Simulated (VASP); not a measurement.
Here is a VASP 6.6.1 calculation.

File INCAR:

```
SYSTEM = ScAl3
PREC = Accurate ; ENCUT = 520
EDIFF = 1E-7 ; ISMEAR = 0
SIGMA = 0.15 ; LREAL = .False.
LASPH = .True. ; NELM = 60
ALGO = Fast ; ISIF = 2
LWAVE = .False. ; LCHARG = .False.
GGA = PE ; NBANDS = 18
```

The input KPOINTS:

```
regular mesh
0
Gamma
  12 12 12
  0 0 0
```

Contents of POSCAR:

```
ScAl3
1.0
    4.0232239849      0.0000000000      0.0000000000
    0.0000000000      4.1874372087      0.0000000000
    0.0000000000      0.0000000000      4.1053305968
Sc Al
1 3
Direct
    0.0000000000      0.0000000000      0.0000000000
    0.5000000000      0.0000000000      0.5000000000
    0.0000000000      0.5000000000      0.5000000000
    0.5000000000      0.5000000000      0.0000000000
```

Potentials or basis: VASP PAW PBE potentials, release 64 (Sc_sv, Al).

The run is started by

```console
$ cat potpaw_PBE.64/Sc_sv/POTCAR potpaw_PBE.64/Al/POTCAR > POTCAR
$ mpirun -np 1 vasp_std > vasp.out
```

Problem. What does it give for the pressure?

Solution. 0.2 GPa.

Problem. Predict the band gap on the k mesh.

Solution. Zero (bands 10 and 11 overlap by 3.71 eV).

Stress tensor (GPa, compression positive):
```
 2.95  0.00  0.00
 0.00 -2.65  0.00
 0.00  0.00  0.27
```

Caveat: the cell differs from its parent crystal (strain -0.0200 x Voigt [1, -1, 0, 0, 0, 0]); the stress differs along the axes, from -3 to 3 GPa.

Cost: the PBE single point behind this (4 atoms in its input) took 7.6 min on one MPI rank of Intel Xeon Platinum 8259CL (Skylake/Cascade Lake). The host was shared with other jobs.
